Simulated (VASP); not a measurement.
# NaTlTe2 (P-4m2) in VASP: settings compared

The runs below take NaTlTe2 through single point, with PBE, r2SCAN.

All numbers are computed with VASP 6.6.1; they aren't measurements. Logs are shortened: lines on timing, memory, paths and dates and some standing lists are left out, and cuts for length are marked.

## Step 1: The cell of the first run

It takes space group P-4m2 (No. 115, tetragonal). The conventional cell has a = 4.795 Å, b = 4.795 Å, c = 7.615 Å, α = 90.00°, β = 90.00°, γ = 90.00°. Within 4.1 Å of Na (site symmetry -4m2) lie 4 Te at 3.15 Å. Within 3.9 Å of Te (site symmetry 2mm) lie 2 Tl at 2.98 Å and 2 Na at 3.15 Å. Within 3.9 Å of Tl (site symmetry -4m2) lie 4 Te at 2.98 Å.

## Step 2: Single point, PBE (43.77 Å³/atom)

File INCAR:

```
SYSTEM = NaTlTe2
ALGO = Normal ; EDIFF = 1E-6
ENCUT = 520 ; GGA = PE
ISIF = 2 ; ISMEAR = -1
LASPH = .True. ; LCHARG = .False.
LREAL = .False. ; LWAVE = .False.
NBANDS = 24 ; NELM = 60
PREC = Accurate ; SIGMA = 0.02
```

File KPOINTS:

```
k-points
0
Gamma
  4 4 4
  0 0 0
```

File POSCAR:

```
NaTlTe2
1.0
    4.7949561627      0.0000000000      0.0000000000
    0.0000000000      4.7949561627      0.0000000000
    0.0000000000      0.0000000000      7.6146407001
Na Te Tl
1 2 1
Direct
    0.0000000000      0.0000000000      0.0000000000
    0.0000000000      0.5000000000      0.2678112329
    0.5000000000      0.0000000000      0.7321887671
    0.5000000000      0.5000000000      0.5000000000
```

Potentials or basis: VASP PAW PBE potentials, release 64 (Na_pv, Te, Tl_d).

Launch:

```sh
cat potpaw_PBE.64/Na_pv/POTCAR potpaw_PBE.64/Te/POTCAR potpaw_PBE.64/Tl_d/POTCAR > POTCAR
mpirun -np 1 vasp_std > vasp.out
```

OUTCAR:

```text
SYSTEM = NaTlTe2
   EDIFF = 1E-6
   ENCUT = 520
   GGA = PE
   ISIF = 2
   ISMEAR = -1
   LASPH = .True.
   LREAL = .False.
   NELM = 60
   PREC = Accurate

 ion  position               nearest neighbor table
   1  0.000  0.000  0.000-   2 3.15   3 3.15   2 3.15   3 3.15
   2  0.000  0.500  0.268-   4 2.98   4 2.98   1 3.15   1 3.15
   3  0.500  0.000  0.732-   4 2.98   4 2.98   1 3.15   1 3.15
   4  0.500  0.500  0.500-   2 2.98   3 2.98   3 2.98   2 2.98

  LATTYP: Found a simple tetragonal cell.
 ALAT       =     4.7949561627
 C/A-ratio  =     1.5880522035

  Lattice vectors:

 A1 = (   4.7949561627,   0.0000000000,   0.0000000000)
 A2 = (   0.0000000000,   4.7949561627,   0.0000000000)
 A3 = (   0.0000000000,   0.0000000000,   7.6146407001)

Analysis of symmetry for initial positions (statically):
=====================================================================
 Subroutine PRICEL returns:
 Original cell was already a primitive cell.

 Routine SETGRP: Setting up the symmetry group for a
 simple tetragonal supercell.

 Subroutine GETGRP returns: Found  8 space group operations
 (whereof  8 operations were pure point group operations)
 out of a pool of 16 trial point group operations.

The static configuration has the point symmetry D_2d.

Analysis of symmetry for dynamics (positions and initial velocities):
=====================================================================
 Subroutine PRICEL returns:
 Original cell was already a primitive cell.

 Routine SETGRP: Setting up the symmetry group for a
 simple tetragonal supercell.

 Subroutine GETGRP returns: Found  8 space group operations
 (whereof  8 operations were pure point group operations)
 out of a pool of 16 trial point group operations.

The dynamic configuration has the point symmetry D_2d.

 Subroutine INISYM returns: Found  8 space group operations
 (whereof  8 operations are pure point group operations),
 and found     1 'primitive' translations

----------------------------------------------------------------------------------------

                                     Primitive cell

  volume of cell :     175.0728

  direct lattice vectors                    reciprocal lattice vectors
     4.794956163  0.000000000  0.000000000     0.208552480  0.000000000  0.000000000
     0.000000000  4.794956163  0.000000000     0.000000000  0.208552480  0.000000000
     0.000000000  0.000000000  7.614640700     0.000000000  0.000000000  0.131325960

  length of vectors
     4.794956163  4.794956163  7.614640700     0.208552480  0.208552480  0.131325960

  position of ions in fractional coordinates (direct lattice)
     0.000000000  0.000000000  0.000000000
     0.000000000  0.500000000  0.267811233
     0.500000000  0.000000000  0.732188767
     0.500000000  0.500000000  0.500000000

  ion indices of the primitive-cell ions
   primitive index   ion index
                 1           1
                 2           2
                 3           3
                 4           4

----------------------------------------------------------------------------------------

 KPOINTS: k-points

Automatic generation of k-mesh.
 Grid dimensions read from file:
 generate k-points for:    4    4    4

 Generating k-lattice:

  Cartesian coordinates                     Fractional coordinates (reciprocal lattice)
     0.052138120  0.000000000  0.000000000     0.250000000  0.000000000  0.000000000
     0.000000000  0.052138120  0.000000000     0.000000000  0.250000000  0.000000000
     0.000000000  0.000000000  0.032831490     0.000000000  0.000000000  0.250000000

  Length of vectors
     0.052138120  0.052138120  0.032831490

  Shift w.r.t. Gamma in fractional coordinates (k-lattice)
     0.000000000  0.000000000  0.000000000

 Subroutine IBZKPT returns following result:
 ===========================================

 Found     18 irreducible k-points:

 Following reciprocal coordinates:
            Coordinates               Weight
  0.000000  0.000000  0.000000      1.000000
  0.250000  0.000000  0.000000      4.000000
[... 48 lines left out ...]
      5      -9.6270      2.00000
      6      -9.6270      2.00000
[... 16 lines left out ...]
     23       7.9728      0.00000
     24       8.8893      0.00000

 k-point     2 :       0.2500    0.0000    0.0000
  band No.  band energies     occupation
      1     -22.0039      2.00000
      2     -22.0031      2.00000
      3     -21.9630      2.00000
      4      -9.8660      2.00000
      5      -9.7180      2.00000
      6      -9.6258      2.00000
[... 16 lines left out ...]
     23       7.8261      0.00000
     24       8.8909      0.00000

 k-point     3 :       0.5000    0.0000    0.0000
  band No.  band energies     occupation
      1     -22.0047      2.00000
      2     -22.0031      2.00000
      3     -21.9629      2.00000
      4      -9.8793      2.00000
      5      -9.7609      2.00000
      6      -9.6245      2.00000
[... 16 lines left out ...]
     23       6.9212      0.00000
     24       8.5915      0.00000

 k-point     4 :       0.2500    0.2500    0.0000
  band No.  band energies     occupation
      1     -22.0039      2.00000
      2     -22.0039      2.00000
      3     -21.9629      2.00000
      4      -9.8619      2.00000
      5      -9.7832      2.00000
      6      -9.6094      2.00000
[... 16 lines left out ...]
     23       7.8538      0.00000
     24       7.9972      0.00000

 k-point     5 :       0.5000    0.2500    0.0000
  band No.  band energies     occupation
      1     -22.0047      2.00000
      2     -22.0038      2.00000
      3     -21.9627      2.00000
      4      -9.8726      2.00000
      5      -9.8184      2.00000
      6      -9.5962      2.00000
[... 289 lines left out ...]
 k-point    16 :       0.2500    0.2500    0.5000
  band No.  band energies     occupation
      1     -22.0039      2.00000
      2     -22.0039      2.00000
      3     -21.9629      2.00000
      4      -9.8658      2.00000
      5      -9.7807      2.00000
      6      -9.6095      2.00000
[... 16 lines left out ...]
     23       7.5105      0.00000
     24       7.9541      0.00000

 k-point    17 :       0.5000    0.2500    0.5000
  band No.  band energies     occupation
      1     -22.0047      2.00000
      2     -22.0038      2.00000
      3     -21.9627      2.00000
      4      -9.8734      2.00000
      5      -9.8188      2.00000
      6      -9.5963      2.00000
[... 16 lines left out ...]
     23       7.8901      0.00000
     24       8.3952      0.00000

 k-point    18 :       0.5000    0.5000    0.5000
  band No.  band energies     occupation
      1     -22.0046      2.00000
      2     -22.0046      2.00000
      3     -21.9626      2.00000
      4      -9.8666      2.00000
      5      -9.8666      2.00000
      6      -9.5707      2.00000
[... 16 lines left out ...]
     23       7.1961      0.00000
     24       7.7123      0.00000

------------------------ aborting loop because EDIFF is reached ----------------------------------------

  FORCE on cell =-STRESS in cart. coord.  units (eV):
  Direction    XX          YY          ZZ          XY          YZ          ZX
  --------------------------------------------------------------------------------------
  -------------------------------------------------------------------------------------
  Total       -1.0225819     -1.0225819     -1.3505432      0.0000000      0.0000000     -0.0000000
  in kB       -9.3581494     -9.3581494    -12.3594845      0.0000000      0.0000000     -0.0000000
  external PRESSURE =     -10.3585944 kB  Pullay stress =       0.0000000 kB

 VOLUME and BASIS-vectors are now :
 -----------------------------------------------------------------------------
  energy-cutoff  :      520.00
  volume of cell :      175.07
      direct lattice vectors                 reciprocal lattice vectors
     4.794956163  0.000000000  0.000000000     0.208552480  0.000000000  0.000000000
     0.000000000  4.794956163  0.000000000     0.000000000  0.208552480  0.000000000
     0.000000000  0.000000000  7.614640700     0.000000000  0.000000000  0.131325960

 POSITION                                       TOTAL-FORCE (eV/Angst)
 -----------------------------------------------------------------------------------
      0.00000      0.00000      0.00000         0.000000      0.000000      0.000000
      0.00000      2.39748      2.03929         0.000000      0.000000      0.139116
      2.39748      0.00000      5.57535         0.000000      0.000000     -0.139116
      2.39748      2.39748      3.80732         0.000000     -0.000000      0.000000
 -----------------------------------------------------------------------------------
    total drift:                                0.000000      0.000000      0.000000

  FREE ENERGIE OF THE ION-ELECTRON SYSTEM (eV)
  ---------------------------------------------------
  free  energy   TOTEN  =       -11.2666347413 eV

  energy  without entropy=      -11.2642054634  energy(sigma->0) =      -11.26542010
```

Wall time 75 s (1 thread of Oxide Virtual Turin-like, shared host); peak memory 0.26 GiB.

What came out:

- Free energy: -11.2666 eV
- Pressure: -1.0 GPa
- Largest force: 0.139 eV/Å
- Band gap on the k mesh: zero (filled and empty bands touch)

Forces in eV/Å, atoms in the order of the input:
```
Na   0.000  0.000  0.000
Te   0.000  0.000  0.139
Te   0.000  0.000 -0.139
Tl   0.000  0.000  0.000
```

Levels at points of the mesh, in eV from the Fermi level:
| k point | band 13 | band 14 | band 15 | band 16 | band 17 | band 18 | band 19 | band 20 |
| --- | --- | --- | --- | --- | --- | --- | --- | --- |
| (0.00, 0.00, 0.00) | -1.26 | -0.46 | -0.11 | -0.04 | -0.04 | 2.60 | 3.83 | 4.73 |
| (0.50, 0.00, 0.00) | -1.55 | -1.28 | -0.93 | -0.07 | 0.96 | 4.25 | 4.67 | 4.68 |
| (0.50, 0.50, 0.00) | -1.51 | -1.45 | -1.45 | -0.79 | 1.05 | 3.04 | 3.04 | 4.69 |
| (0.00, 0.00, 0.50) | -1.18 | -1.18 | -0.18 | -0.18 | 0.84 | 2.59 | 4.50 | 4.89 |
| (0.50, 0.00, 0.50) | -1.11 | -0.92 | -0.65 | -0.07 | 0.33 | 3.55 | 4.43 | 4.47 |
| (0.50, 0.50, 0.50) | -1.52 | -1.52 | -1.20 | -1.18 | 1.65 | 3.99 | 3.99 | 5.17 |

Caveat: spin-orbit coupling is left out, which moves the levels of the heavy elements.

## Step 3: Single point, r2SCAN (37.47 Å³/atom)

This run uses another cell than the first one, of 37.47 Å³/atom.

File POSCAR:

```
NaTlTe2
1.0
    4.5399828691      0.0000000000      0.0000000000
    0.0000000000      4.5399828691      0.0000000000
    0.0000000000      0.0000000000      7.2714052501
Na Te Tl
1 2 1
Direct
    0.0000000000      0.0000000000      0.0000000000
    0.0000000000      0.5000000000      0.2685705920
    0.5000000000      0.0000000000      0.7314294080
    0.5000000000      0.5000000000      0.5000000000
```

File INCAR.step1:

```
PREC = Accurate
ENCUT = 520
ISMEAR = -1
SIGMA = 0.02
LREAL = F
LASPH = T
NELM = 60
NBANDS = 24
GGA = PE
ALGO = Normal
EDIFF = 1E-4
LWAVE = T
LCHARG = F
```

File INCAR.step2:

```
PREC = Accurate
ENCUT = 520
EDIFF = 1E-6
ISMEAR = -1
SIGMA = 0.02
LREAL = F
LASPH = T
NELM = 60
ALGO = Normal
ISIF = 2
LWAVE = F
LCHARG = T
METAGGA = R2SCAN
LMIXTAU = T
LELF = T
LVHAR = T
NBANDS = 24
ISTART = 1
```

File KPOINTS:

```
Automatic mesh
0
Gamma
  4 4 4
```

Potentials or basis: VASP PAW PBE potentials, release 64 (Na_pv, Te, Tl_d).

Launch:

```sh
cat potpaw_PBE.64/Na_pv/POTCAR potpaw_PBE.64/Te/POTCAR potpaw_PBE.64/Tl_d/POTCAR > POTCAR
cp INCAR.step1 INCAR
mpirun -np 1 vasp_std > vasp.out
cp INCAR.step2 INCAR
mpirun -np 1 vasp_std > vasp.out
```

It took 4.8 min on 1 thread of Oxide Virtual Turin-like, shared host; peak memory 0.28 GiB.

Results (log left out):

- Free energy: -109.4428 eV
- Pressure: 1.9 GPa
- Largest force: 0.253 eV/Å
- Band gap on the k mesh: 0.41 eV

Forces on the atoms (eV/Å):
```
Na   0.000  0.000  0.000
Te   0.000  0.000 -0.253
Te   0.000  0.000  0.253
Tl   0.000  0.000  0.000
```

Stress tensor (GPa, compression positive):
```
1.87 0.00 0.00
0.00 1.87 0.00
0.00 0.00 2.03
```

Levels at points of the mesh, in eV from the valence-band top:
```csv
k point,band 14,band 15,band 16,band 17,band 18,band 19
"(0.00, 0.00, 0.00)",-0.48,0.00,0.00,0.41,2.84,4.45
"(0.50, 0.00, 0.00)",-1.56,-1.06,-0.07,1.61,4.83,5.35
"(0.50, 0.50, 0.00)",-1.82,-1.82,-1.06,1.44,3.20,3.20
"(0.00, 0.00, 0.50)",-1.46,-0.18,-0.18,1.46,2.97,4.85
"(0.50, 0.00, 0.50)",-1.05,-0.82,-0.07,0.76,4.26,4.88
"(0.50, 0.50, 0.50)",-1.92,-1.57,-1.50,2.40,4.34,4.34
```

Caveat: the PAW data sets were made with another functional, which shifts forces and pressure a little; spin-orbit coupling is left out, which moves the levels of the heavy elements. A k mesh can miss the band edges.

## Step 4: Single point, r2SCAN (38.66 Å³/atom)

This run uses another cell than the first one, of 38.66 Å³/atom.

File POSCAR:

```
NaTlTe2
1.0
    4.5877756746      0.0000000000      0.0000000000
    0.0000000000      4.5877756746      0.0000000000
    0.0000000000      0.0000000000      7.3479519832
Na Te Tl
1 2 1
Direct
    0.0000000000      0.0000000000      0.0000000000
    0.0000000000      0.5000000000      0.2685705920
    0.5000000000      0.0000000000      0.7314294080
    0.5000000000      0.5000000000      0.5000000000
```

File INCAR.step1:

```
ALGO     = Normal         # electronic algorithm
EDIFF    = 1E-4           # SCF threshold, eV
ENCUT    = 520            # plane-wave cutoff, eV
GGA      = PE             # functional
ISMEAR   = -1             # smearing method
LASPH    = True           # aspherical terms in the spheres
LCHARG   = False          # write CHGCAR
LREAL    = False          # projectors in reciprocal space
LWAVE    = True           # write WAVECAR
NBANDS   = 24             # bands
NELM     = 60             # most SCF steps
PREC     = Accurate       # precision mode
SIGMA    = 0.02           # smearing width, eV
```

File INCAR.step2:

```
ALGO     = Normal         # electronic algorithm
EDIFF    = 1E-6           # SCF threshold, eV
ENCUT    = 520            # plane-wave cutoff, eV
ISIF     = 2              # what is computed and relaxed
ISMEAR   = -1             # smearing method
ISTART   = 1            
LASPH    = True           # aspherical terms in the spheres
LCHARG   = False          # write CHGCAR
LMIXTAU  = True         
LREAL    = False          # projectors in reciprocal space
LWAVE    = False          # write WAVECAR
METAGGA  = R2SCAN         # meta-GGA
NBANDS   = 24             # bands
NELM     = 60             # most SCF steps
PREC     = Accurate       # precision mode
SIGMA    = 0.02           # smearing width, eV
```

File KPOINTS:

```
k-points
0
Gamma
  4 4 4
```

Launch:

```sh
cat potpaw_PBE.64/Na_pv/POTCAR potpaw_PBE.64/Te/POTCAR potpaw_PBE.64/Tl_d/POTCAR > POTCAR
cp INCAR.step1 INCAR
mpirun -np 1 vasp_std > vasp.out
cp INCAR.step2 INCAR
mpirun -np 1 vasp_std > vasp.out
```

Wall time 5.7 min (1 thread of Oxide Virtual Turin-like, shared host); peak memory 0.29 GiB.

Results (log left out):

| Quantity | Value |
| --- | --- |
| Free energy | -109.4847 eV |
| Pressure | 0.9 GPa |
| Largest force | 0.123 eV/Å |
| Band gap on the k mesh | 0.35 eV |

Forces on the atoms (eV/Å):
```
Na   0.000  0.000  0.000
Te   0.000  0.000 -0.123
Te   0.000  0.000  0.123
Tl   0.000  0.000  0.000
```

Levels at points of the mesh, in eV from the valence-band top:
```csv
k point,band 14,band 15,band 16,band 17,band 18,band 19
"(0.00, 0.00, 0.00)",-0.48,0.00,0.00,0.35,2.86,4.43
"(0.50, 0.00, 0.00)",-1.49,-1.03,-0.06,1.52,4.79,5.30
"(0.50, 0.50, 0.00)",-1.74,-1.74,-1.00,1.41,3.23,3.23
"(0.00, 0.00, 0.50)",-1.40,-0.17,-0.17,1.37,2.97,4.86
"(0.50, 0.00, 0.50)",-1.02,-0.78,-0.06,0.72,4.23,4.87
"(0.50, 0.50, 0.50)",-1.83,-1.48,-1.42,2.29,4.34,4.34
```

Caveat: the PAW data sets were made with another functional, which shifts forces and pressure a little; spin-orbit coupling is left out, which moves the levels of the heavy elements.

## Step 5: Single point, r2SCAN

This run uses another cell than the first one, of 39.86 Å³/atom.

File POSCAR:

```
NaTlTe2
1.0
    4.6345929456      0.0000000000      0.0000000000
    0.0000000000      4.6345929456      0.0000000000
    0.0000000000      0.0000000000      7.4229362640
Na Te Tl
1 2 1
Direct
    0.0000000000      0.0000000000      0.0000000000
    0.0000000000      0.5000000000      0.2685705920
    0.5000000000      0.0000000000      0.7314294080
    0.5000000000      0.5000000000      0.5000000000
```

File INCAR.step1:

```
PREC = Accurate
ENCUT = 520
ISMEAR = -1
SIGMA = 0.02
LREAL = False
LASPH = True
NELM = 80
NBANDS = 24
GGA = PE
ALGO = Normal
EDIFF = 1E-4
LWAVE = True
LCHARG = False
```

File INCAR.step2:

```
PREC = Accurate
ENCUT = 520
EDIFF = 1E-6
ISMEAR = -1
SIGMA = 0.02
LREAL = False
LASPH = True
NELM = 80
ALGO = Normal
ISIF = 2
LWAVE = False
LCHARG = False
METAGGA = R2SCAN
LMIXTAU = True
NBANDS = 24
ISTART = 1
```

File KPOINTS:

```
Automatic mesh
0
Gamma
  4 4 4
```

Launch:

```sh
cat potpaw_PBE.64/Na_pv/POTCAR potpaw_PBE.64/Te/POTCAR potpaw_PBE.64/Tl_d/POTCAR > POTCAR
cp INCAR.step1 INCAR
mpirun -np 1 vasp_std > vasp.out
cp INCAR.step2 INCAR
mpirun -np 1 vasp_std > vasp.out
```

It took 5.9 min on 1 thread of Oxide Virtual Turin-like, shared host; peak memory 0.29 GiB.

The run converged. Its results:

- Free energy: -109.4987 eV
- Pressure: 0.1 GPa
- Largest force: 0.012 eV/Å
- Band gap on the k mesh: 0.29 eV

Forces on the atoms (eV/Å):
```
Na   0.000  0.000  0.000
Te   0.000  0.000 -0.012
Te   0.000  0.000  0.012
Tl   0.000  0.000  0.000
```

Stress tensor (GPa, compression positive):
```
 0.10  0.00  0.00
 0.00  0.10  0.00
 0.00  0.00 -0.04
```

Levels at points of the mesh, in eV from the valence-band top:
| k point | band 12 | band 13 | band 14 | band 15 | band 16 | band 17 | band 18 | band 19 | band 20 | band 21 |
| --- | --- | --- | --- | --- | --- | --- | --- | --- | --- | --- |
| (0.00, 0.00, 0.00) | -1.42 | -1.42 | -0.47 | 0.00 | 0.00 | 0.29 | 2.89 | 4.41 | 5.30 | 5.30 |
| (0.50, 0.00, 0.00) | -2.22 | -1.75 | -1.42 | -1.00 | -0.05 | 1.44 | 4.76 | 5.25 | 5.33 | 5.94 |
| (0.50, 0.50, 0.00) | -2.34 | -1.72 | -1.67 | -1.67 | -0.94 | 1.38 | 3.27 | 3.27 | 5.29 | 7.73 |
| (0.00, 0.00, 0.50) | -1.43 | -1.34 | -1.34 | -0.16 | -0.16 | 1.29 | 2.98 | 4.87 | 5.75 | 5.78 |
| (0.50, 0.00, 0.50) | -2.64 | -1.22 | -0.98 | -0.74 | -0.05 | 0.67 | 4.19 | 4.86 | 4.97 | 6.25 |
| (0.50, 0.50, 0.50) | -2.54 | -1.76 | -1.76 | -1.40 | -1.34 | 2.19 | 4.33 | 4.33 | 5.52 | 5.78 |

Caveat: the PAW data sets were made with another functional, which shifts forces and pressure a little; spin-orbit coupling is left out, which moves the levels of the heavy elements.

## Step 6: The runs side by side

```tsv
level	cell	gap on the mesh (eV)	pressure (GPa)	largest force (eV/Å)
PBE	a = 4.795, b = 4.795, c = 7.615 Å, 4 atoms, atomic positions A	none	-1.0	0.14
r2SCAN	a = 4.540, b = 4.540, c = 7.271 Å, 4 atoms, atomic positions B	0.41	1.9	0.25
r2SCAN	a = 4.588, b = 4.588, c = 7.348 Å, 4 atoms, atomic positions B	0.35	0.9	0.12
r2SCAN	a = 4.635, b = 4.635, c = 7.423 Å, 4 atoms, atomic positions B	0.29	0.1	0.01
```

Alike in all rows: task single point; potentials or basis VASP PAW PBE potentials, release 64 (Na_pv, Te, Tl_d); no spin polarisation; k mesh 4 × 4 × 4; cutoff (eV) 520; smearing fermi-dirac 0.02 eV.

Caveats: spin-orbit coupling is left out, which moves the levels of the heavy elements; the PAW data sets were made with another functional, which shifts forces and pressure a little (at least some runs).

Absolute energies hang on the potentials; compare differences alone.
